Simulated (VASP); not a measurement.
A run of VASP 6.6.1 is set up as follows.

POSCAR

```
InAs
1.0
    0.0000000000      3.0637940372      3.0637940372
    3.0637940372      0.0000000000      3.0637940372
    3.0637940372      3.0637940372      0.0000000000
In As
1 1
Direct
    0.0000000000      0.0000000000      0.0000000000
    0.7500000000      0.7500000000      0.7500000000
```

The input INCAR.step1:

```
PREC = Accurate
ENCUT = 550
ISMEAR = -1
SIGMA = 0.08
LREAL = F
LASPH = T
NELM = 120
NBANDS = 16
GGA = PE
ALGO = Normal
EDIFF = 1E-5
LWAVE = T
LCHARG = F
GGA_COMPAT = F
```

File INCAR.step2:

```
PREC = Accurate
ENCUT = 550
EDIFF = 1E-6
ISMEAR = -1
SIGMA = 0.08
LREAL = F
LASPH = T
NELM = 120
ALGO = Normal
ISIF = 2
LWAVE = F
LCHARG = F
METAGGA = R2SCAN
LMIXTAU = T
NBANDS = 16
ISTART = 1
GGA_COMPAT = F
```

File KPOINTS:

```
regular mesh
0
Gamma
  10 10 10
```

Potentials or basis: VASP PAW PBE potentials, release 64 (In_d, As).

Command:

```sh
$ cat potpaw_PBE.64/In_d/POTCAR potpaw_PBE.64/As/POTCAR > POTCAR
$ cp INCAR.step1 INCAR
$ mpirun -np 1 vasp_std > vasp.out
$ cp INCAR.step2 INCAR
$ mpirun -np 1 vasp_std > vasp.out
```

**Question.** Predict the pressure.

**Answer.** -0.5 GPa.

**Question.** What does it give for the band gap on the k mesh?

**Answer.** 0.03 eV.

Caveat: the smearing spreads over this small gap; semilocal functionals underestimate gaps, and a narrow one can read as zero; the PAW data sets were made with another functional, which shifts forces and pressure a little; spin-orbit coupling is left out, which moves the levels of the heavy elements.

Timing: the r2SCAN single point behind this (2 atoms in its input) needed 2 min on one MPI rank of Intel Xeon Platinum 8488C (Sapphire Rapids). The host was shared, so the time is rough.
